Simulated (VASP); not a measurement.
## GaN: single point with PBE

Crystal: GaN.

```
CELL_PARAMETERS angstrom
3.21843 0.00000 0.00000
-1.60921 2.78724 0.00000
0.00000 0.00000 5.24303
ATOMIC_POSITIONS crystal
Ga 0.33333 0.66667 0.03251
Ga 0.66667 0.33333 0.46575
N 0.33333 0.66667 0.37887
N 0.66667 0.33333 0.87287
```

This cell differs from its parent crystal: mode 6 (319.1 1/cm) frozen in, largest displacement +0.175 Å.

* Program: VASP 6.6.1
* Task: single point
* Functional: PBE
* Potentials or basis: VASP PAW PBE potentials, release 64 (Ga_d, N)
* Cutoff: 520 eV
* k mesh: 12 × 12 × 6
* Occupations: gaussian, width 0.05 eV
* Spin: no spin polarisation
* Dipole correction: no
* Further INCAR settings: ALGO = Normal; EDIFF = 1e-06; NBANDS = 26

- Pressure: 4.0 GPa
- Largest force: 5.594 eV/Å
- Band gap on the k mesh: 0.67 eV, direct

Forces in eV/Å, atoms in the order of the input:
```
Ga   0.000  0.000 -5.594
Ga   0.000  0.000  3.676
N    0.000  0.000  1.080
N    0.000  0.000  0.838
```

Stress tensor (GPa, compression positive):
```
2.85 0.00 0.00
0.00 2.85 0.00
0.00 0.00 6.22
```

Levels at points of the mesh, in eV from the valence-band top:
```csv
k point,band 15,band 16,band 17,band 18,band 19,band 20,band 21,band 22
"(0.00, 0.00, 0.00)",-2.48,-0.74,0.00,0.00,0.67,3.56,8.17,8.67
"(0.50, 0.00, 0.00)",-4.59,-4.07,-2.69,-1.02,3.57,4.93,5.33,7.57
"(0.00, 0.00, 0.50)",-2.39,-2.39,-0.11,-0.11,2.56,3.91,7.16,8.37
"(0.50, 0.00, 0.50)",-3.89,-2.95,-1.89,-1.35,3.26,3.39,6.40,7.30
```

Wall time 2.8 min on 1 thread of AMD EPYC 7R13 (shared host), peak memory 0.2 GiB.

Caveat: the cell differs from its parent crystal (mode 6 (319.1 1/cm) frozen in, largest displacement +0.175 Å); forces of over 1 eV/Å act on the atoms, so gaps and moduli don't describe the material at rest.
